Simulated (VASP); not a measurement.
# SnO (Cmce) in VASP: single point with PBE+D3(BJ)

Aim: the single point of SnO with PBE+D3(BJ).

Program: VASP 6.6.1. These are calculated values, not measurements. Logs are shortened: lines on timing, memory, paths and dates and some standing lists are left out, and cuts for length are marked.

**1. The cell of the first run**

The typed cell holds 8 atoms: a = 3.836 Å, b = 3.836 Å, c = 9.516 Å, α = 90.00°, β = 90.00°, γ = 89.99°.

**2. Single point, PBE+D3(BJ)**

INCAR reads:

```
PREC = Accurate
ENCUT = 520
EDIFF = 1E-6
ISMEAR = 0
SIGMA = 0.1
LREAL = F
LASPH = T
NELM = 80
ALGO = Normal
ISIF = 2
LWAVE = F
LCHARG = F
GGA = PE
IVDW = 12
NBANDS = 50
```

KPOINTS reads:

```
Automatic mesh
0
Gamma
  10 10 4
```

POSCAR reads:

```
SnO
1.0
    2.7125399138     -2.7121068437      0.0000000000
    2.7125399138      2.7121068437      0.0000000000
    0.0000000000      0.0000000000      9.5156423373
Sn O
4 4
Direct
   -0.0000920860      0.0000920860      0.0002547105
    0.0000920860     -0.0000920860      0.5002547105
    0.5000811669      0.4999188331      0.2567462564
    0.4999188331      0.5000811669      0.7567462564
    1.0000242495      0.4999803425      0.3784995165
   -0.0000242495      0.5000196575      0.8784995165
    0.5000196575     -0.0000242495      0.3784995165
    0.4999803425      1.0000242495      0.8784995165
```

Potentials or basis: VASP PAW PBE potentials, release 64 (Sn_d, O).

The run is started by

```sh
> cat potpaw_PBE.64/Sn_d/POTCAR potpaw_PBE.64/O/POTCAR > POTCAR
> mpirun -np 1 vasp_std > vasp.out
```

OUTCAR:

```text
PREC = Accurate
   ENCUT = 520
   EDIFF = 1E-6
   ISMEAR = 0
   LREAL = F
   LASPH = T
   NELM = 80
   ISIF = 2
   GGA = PE
   IVDW = 12
 IVDW          = 12

 ion  position               nearest neighbor table
   1  1.000  0.000  0.000-   6 2.24   8 2.24   8 2.24   6 2.24   4 3.57   4 3.57   4 3.57   4 3.57
                             3 3.65   3 3.65   3 3.65   3 3.65
   2  0.000  1.000  0.500-   5 2.24   7 2.24   5 2.24   7 2.24   3 3.57   3 3.57   3 3.57   3 3.57
                             4 3.65   4 3.65   4 3.65   4 3.65
   3  0.500  0.500  0.257-   5 2.24   7 2.24   7 2.24   5 2.24   2 3.57   2 3.57   2 3.57   2 3.57
                             1 3.65   1 3.65   1 3.65   1 3.65
   4  0.500  0.500  0.757-   6 2.24   8 2.24   6 2.24   8 2.24   1 3.57   1 3.57   1 3.57   1 3.57
                             2 3.65   2 3.65   2 3.65   2 3.65
   5  0.000  0.500  0.378-   2 2.24   3 2.24   3 2.24   2 2.24
   6  1.000  0.500  0.878-   1 2.24   4 2.24   4 2.24   1 2.24
   7  0.500  1.000  0.378-   2 2.24   3 2.24   3 2.24   2 2.24
   8  0.500  0.000  0.878-   1 2.24   4 2.24   4 2.24   1 2.24

  LATTYP: Found a base centered orthorhombic cell.
 ALAT       =     5.4242136874
 B/A-ratio  =     1.0001596803
 C/A-ratio  =     1.7542897249

  Lattice vectors:

 A1 = (  -2.7125399138,  -2.7121068437,   0.0000000000)
 A2 = (   2.7125399138,  -2.7121068437,   0.0000000000)
 A3 = (   0.0000000000,   0.0000000000,   9.5156423373)

Analysis of symmetry for initial positions (statically):
=====================================================================
 Subroutine PRICEL returns:
 Original cell was already a primitive cell.

 Routine SETGRP: Setting up the symmetry group for a
 base centered orthorhombic supercell.

 Subroutine GETGRP returns: Found  4 space group operations
 (whereof  2 operations were pure point group operations)
 out of a pool of  8 trial point group operations.

The static configuration has the point symmetry C_1h.
 The point group associated with its full space group is C_2v.

Analysis of symmetry for dynamics (positions and initial velocities):
=====================================================================
 Subroutine PRICEL returns:
 Original cell was already a primitive cell.

 Routine SETGRP: Setting up the symmetry group for a
 base centered orthorhombic supercell.

 Subroutine GETGRP returns: Found  4 space group operations
 (whereof  2 operations were pure point group operations)
 out of a pool of  8 trial point group operations.

The dynamic configuration has the point symmetry C_1h.
 The point group associated with its full space group is C_2v.

 Subroutine INISYM returns: Found  4 space group operations
 (whereof  2 operations are pure point group operations),
 and found     1 'primitive' translations

----------------------------------------------------------------------------------------

                                     Primitive cell

  volume of cell :     140.0074

  direct lattice vectors                    reciprocal lattice vectors
     2.712539914 -2.712106844  0.000000000     0.184329085 -0.184358519  0.000000000
     2.712539914  2.712106844  0.000000000     0.184329085  0.184358519  0.000000000
     0.000000000  0.000000000  9.515642337     0.000000000  0.000000000  0.105090121

  length of vectors
     3.835804520  3.835804520  9.515642337     0.260701505  0.260701505  0.105090121

  position of ions in fractional coordinates (direct lattice)
     0.999907914  0.000092086  0.000254711
     0.000092086  0.999907914  0.500254711
     0.500081167  0.499918833  0.256746256
     0.499918833  0.500081167  0.756746256
     0.000024250  0.499980343  0.378499516
     0.999975750  0.500019657  0.878499516
     0.500019657  0.999975750  0.378499516
     0.499980343  0.000024250  0.878499516

  ion indices of the primitive-cell ions
   primitive index   ion index
                 1           1
                 2           2
                 3           3
                 4           4
                 5           5
                 6           6
                 7           7
                 8           8

----------------------------------------------------------------------------------------

 KPOINTS: Automatic mesh

Automatic generation of k-mesh.
 Grid dimensions read from file:
 generate k-points for:   10   10    4

 Generating k-lattice:

  Cartesian coordinates                     Fractional coordinates (reciprocal lattice)
     0.018432908 -0.018435852  0.000000000     0.100000000 -0.000000000  0.000000000
     0.018432908  0.018435852  0.000000000    -0.000000000  0.100000000  0.000000000
     0.000000000  0.000000000  0.026272530     0.000000000  0.000000000  0.250000000

  Length of vectors
     0.026070151  0.026070151  0.026272530

  Shift w.r.t. Gamma in fractional coordinates (k-lattice)
     0.000000000  0.000000000  0.000000000

 Subroutine IBZKPT returns following result:
 ===========================================

 Found     93 irreducible k-points:

 Following reciprocal coordinates:
            Coordinates               Weight
  0.000000  0.000000  0.000000      1.000000
  0.100000  0.000000  0.000000      4.000000
  0.200000  0.000000  0.000000      4.000000
  0.300000  0.000000  0.000000      4.000000
  0.400000  0.000000  0.000000      4.000000
  0.500000  0.000000  0.000000      2.000000
[... 16 lines left out ...]
  0.300000  0.300000  0.000000      2.000000
  0.400000  0.300000  0.000000      4.000000
 [... further k-points ...]
   k-points           NKPTS =     93   k-points in BZ     NKDIM =     93   number of bands    NBANDS=     50
   number of dos      NEDOS =    301   number of ions     NIONS =      8
   total plane-waves  NPLWV =  64800
   dimension x,y,z NGX =    30 NGY =   30 NGZ =   72
   dimension x,y,z NGXF=    60 NGYF=   60 NGZF=  144
   ions per type =               4   4
   NGX,Y,Z   is equivalent  to a cutoff of  13.00, 13.00, 12.58 a.u.
   NGXF,Y,Z  is equivalent  to a cutoff of  26.00, 26.00, 25.16 a.u.
 SYSTEM =  unknown system
   PREC   = accura    normal or accurate (medium, high low for compatibility)
   ISTART =      0    job   : 0-new  1-cont  2-samecut
   ICHARG =      2    charge: 1-file 2-atom 10-const
   ISPIN  =      1    spin polarized calculation?
   LNONCOLLINEAR =      F non collinear calculations
   LSORBIT =      F    spin-orbit coupling
   LASPH  =      T    aspherical Exc in radial PAW
   ENCUT  =  520.0 eV  38.22 Ry    6.18 a.u.   7.13  7.13 17.69*2*pi/ulx,y,z
   NELM   =     80;   NELMIN=  2; NELMDL= -5     # of ELM steps
   EDIFF  = 0.1E-05   stopping-criterion for ELM
   LREAL  =      F    real-space projection
   EDIFFG = 0.1E-04   stopping-criterion for IOM
   NSW    =      0    number of steps for IOM
   IBRION =     -1    ionic relax: 0-MD 1-quasi-New 2-CG
   NFREE  =      0    steps in history (QN), initial steepest desc. (CG)
   ISIF   =      2    stress and relaxation
   ISYM   =      2    0-nonsym 1-usesym 2-fastsym
   POTIM  = 0.5000    time-step for ionic-motion
   TEBEG  =    0.0;   TEEND  =   0.0 temperature during run
   PSTRESS=    0.0 pullay stress
   NELECT =      80.0000    total number of electrons
   NUPDOWN=      -1.0000    fix difference up-down
   EMIN   =  10.00;   EMAX   =-10.00  energy-range for DOS
   EFERMI =   0.00;   METHOD = LEGACY
   ISMEAR =     0;   SIGMA  =   0.10  broadening in eV -4-tet -1-fermi 0-gaus
   EFERMI_NEDOS =   21; number of points for ismear=-14 and -15
   IALGO  =     38    algorithm
   IMIX   =      4    mixing-type and parameters
     AMIX     =   0.40;   BMIX     =  1.00
     AMIX_MAG =   1.60;   BMIX_MAG =  1.00
  volume/ion in A,a.u.               =      17.50       118.10
  Fermi-wavevector in a.u.,A,eV,Ry     =   1.358484  2.567162 25.109258  1.845478
  Thomas-Fermi vector in A             =   2.485313
   LORBIT       =      0    0 simple, 1 ext, 2 COOP (PROOUT), +10 PAW based schemes
   GGA     = PE    functional components
   LHFCALC =     F    Hartree Fock is set to
   AEXX    =    0.0000 exact exchange contribution
   IVDW    =    12    specifies the selected vdW correction
   LEPSILON=     F    determine dielectric tensor
   LRPA    =     F    only Hartree local field effects (RPA)
 non-spin polarized calculation
 Gauss-broadening in eV      SIGMA  =   0.10
  energy-cutoff  :      520.00
  volume of cell :      140.01
 maximum number of plane-waves:      3804
 NGX is ok and might be reduce to    30

 number of electron      80.0000041 magnetization

 Free energy of the ion-electron system (eV)
  ---------------------------------------------------
  ext. energy  EPLUGINS =         0.00000000
  ---------------------------------------------------
  free energy    TOTEN  =       -45.37703872 eV

  energy without entropy =      -45.37589939  energy(sigma->0) =      -45.37646905

 E-fermi :   7.1687     XC(G=0): -10.2822

 val. band max:        7.1057066362   @ k =   0.1000   0.0000   0.0000
 cond. band min:       7.3537729641   @ k =   0.5000   0.5000   0.2500
 fundamental gap:      0.2480663280
 Fermi energy:         7.1686537292

 k-point     1 :       0.0000    0.0000    0.0000
  band No.  band energies     occupation
      1     -14.8237      2.00000
      2     -14.8027      2.00000
      3     -14.4418      2.00000
      4     -14.4304      2.00000
      5     -14.4302      2.00000
      6     -14.4209      2.00000
[... 42 lines left out ...]
     49      12.9721      0.00000
     50      12.9727      0.00000

 k-point     2 :       0.1000    0.0000    0.0000
  band No.  band energies     occupation
      1     -14.8180      2.00000
      2     -14.7992      2.00000
      3     -14.4412      2.00000
      4     -14.4285      2.00000
      5     -14.4276      2.00000
      6     -14.4196      2.00000
[... 1158 lines left out ...]
 k-point    24 :       0.4000    0.3000    0.0000
  band No.  band energies     occupation
      1     -14.7602      2.00000
      2     -14.7434      2.00000
      3     -14.7025      2.00000
      4     -14.6893      2.00000
      5     -14.4116      2.00000
      6     -14.4006      2.00000
[... 42 lines left out ...]
     49      12.8564      0.00000
     50      14.1644      0.00000

 [... further k-points ...]

------------------------ aborting loop because EDIFF is reached ----------------------------------------

 Edisp (eV)   -1.88047

 E8    (eV) :    -0.8160

  FORCE on cell =-STRESS in cart. coord.  units (eV):
  Direction    XX          YY          ZZ          XY          YZ          ZX
  --------------------------------------------------------------------------------------
  -------------------------------------------------------------------------------------
  Total       0.21802     0.24097     0.23281     0.00000     0.00000     0.00000
  in kB       2.49493     2.75750     2.66418     0.00000     0.00000     0.00000
  external pressure =        2.64 kB  Pullay stress =        0.00 kB

 VOLUME and BASIS-vectors are now :
 -----------------------------------------------------------------------------
  energy-cutoff  :      520.00
  volume of cell :      140.01
      direct lattice vectors                 reciprocal lattice vectors
     2.712539914 -2.712106844  0.000000000     0.184329085 -0.184358519  0.000000000
     2.712539914  2.712106844  0.000000000     0.184329085  0.184358519  0.000000000
     0.000000000  0.000000000  9.515642337     0.000000000  0.000000000  0.105090121

 POSITION                                       TOTAL-FORCE (eV/Angst)
 -----------------------------------------------------------------------------------
      2.71254     -2.71161      0.00242         0.000000     -0.001636      0.085071
      2.71254      2.71161      4.76024         0.000000      0.001636      0.085071
      2.71254     -0.00044      2.44311         0.000000      0.001276     -0.085194
      2.71254      0.00044      7.20093         0.000000     -0.001276     -0.085194
      1.35628      1.35593      3.60167        -0.000191     -0.001066      0.000061
      4.06880     -1.35593      8.35949         0.000191      0.001066      0.000061
      4.06880      1.35593      3.60167         0.000191     -0.001066      0.000061
      1.35628     -1.35593      8.35949        -0.000191      0.001066      0.000061
 -----------------------------------------------------------------------------------
    total drift:                                0.000000      0.000000      0.000024

  FREE ENERGIE OF THE ION-ELECTRON SYSTEM (eV)
  ---------------------------------------------------
  free  energy   TOTEN  =       -47.2575108509 eV

  energy  without entropy=      -47.2563715173  energy(sigma->0) =      -47.25694118
```

Wall time 6.3 min (1 thread of AMD EPYC 9R45 (Zen 5), shared host); peak memory 0.53 GiB.

Results:

- Free energy: -47.2575 eV
- Pressure: 0.3 GPa
- Largest force: 0.085 eV/Å
- Band gap on the k mesh: zero (filled and empty bands touch)
- Dispersion energy per atom: -0.235 eV

Forces on the atoms (eV/Å):
```
Sn   0.000 -0.002  0.085
Sn   0.000  0.002  0.085
Sn   0.000  0.001 -0.085
Sn   0.000 -0.001 -0.085
O    0.000 -0.001  0.000
O    0.000  0.001  0.000
O    0.000 -0.001  0.000
O    0.000  0.001  0.000
```

Caveat: semilocal functionals underestimate gaps, and a narrow one can read as zero; spin-orbit coupling is left out, which moves the levels of the heavy elements.

The gap in the log of VASP goes by the Fermi energy; the results here count the filled bands.